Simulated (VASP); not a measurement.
Runs of VASP 6.6.1 on TiAl2. The structure is that of space group Cmmm (No. 65), or close to it. The cells are those of the table. 

| cell | further INCAR settings | gap on the mesh (eV) | pressure (GPa) | largest force (eV/Å) |
| --- | --- | --- | --- | --- |
| a = 6.176, b = 6.176, c = 3.774 Å, angles 90.0, 90.0, 144.1°, 6 atoms | ALGO = Fast; EDIFF = 1e-07; NBANDS = 27 | none | (b) | 0.12 |
| a = 6.334, b = 6.334, c = 3.774 Å, angles 90.0, 90.0, 144.1°, 6 atoms | ALGO = Fast; EDIFF = 1e-06; NBANDS = 27 | none | (a) | 0.07 |
| a = 6.176, b = 6.176, c = 3.972 Å, angles 90.0, 90.0, 144.1°, 6 atoms | ALGO = Fast; EDIFF = 1e-06; NBANDS = 27 | none | (c) | 0.15 |
| a = 6.017, b = 6.017, c = 4.171 Å, angles 90.0, 90.0, 144.1°, 6 atoms | ALGO = Fast; EDIFF = 1e-06; NBANDS = 27 | none | 8.0 | 0.52 |
| a = 6.017, b = 6.017, c = 3.972 Å, angles 90.0, 90.0, 144.1°, 6 atoms | ALGO = Fast; EDIFF = 1e-07; NBANDS = 27 | none | 15.0 | 0.33 |
| a = 6.176, b = 6.176, c = 4.171 Å, angles 90.0, 90.0, 144.1°, 6 atoms | ALGO = Fast; EDIFF = 1e-06; NBANDS = 27 | none | 0.8 | 0.30 |
| a = 6.017, b = 6.017, c = 4.072 Å, angles 90.0, 90.0, 144.1°, 6 atoms | ALGO = Fast; EDIFF = 1e-06; NBANDS = 27 | none | 11.3 | 0.43 |
| a = 6.017, b = 6.017, c = 3.873 Å, angles 90.0, 90.0, 144.1°, 6 atoms | ALGO = Fast; EDIFF = 1e-06; NBANDS = 27 | none | 19.3 | 0.25 |

Alike in all rows: task single point; level PBEsol; potentials or basis VASP PAW PBE potentials, release 64 (Ti_sv, Al); no spin polarisation; k mesh 14 × 14 × 12; cutoff (eV) 520; smearing gaussian 0.15 eV.

**Question.** Fill in the values left out.

**Answer.** (a) 6.6; (b) 14.4; (c) 6.7.

Caveats: the PAW data sets were made with another functional, which shifts forces and pressure a little; the cell stands under pressure (at least some runs); the stress differs along the axes, from 4 to 11 GPa (at least some runs); the stress differs along the axes, from -3 to 14 GPa (at least some runs); the stress differs along the axes, from 9 to 19 GPa (at least some runs); the stress differs along the axes, from -6 to 5 GPa (at least some runs); the stress differs along the axes, from 2 to 16 GPa (at least some runs).

A gap of «none» marks levels without a gap at the run's occupations.

Run times: 8 timed runs behind this (PBEsol single point; inputs of 6 atoms) needed 23 to 31 min of wall time each (median 27 min), on one MPI rank of Intel Xeon 6975P-C (Granite Rapids). Launch command: `mpirun -np 1 vasp_std > vasp.out`. The hosts were shared, so the times are rough.
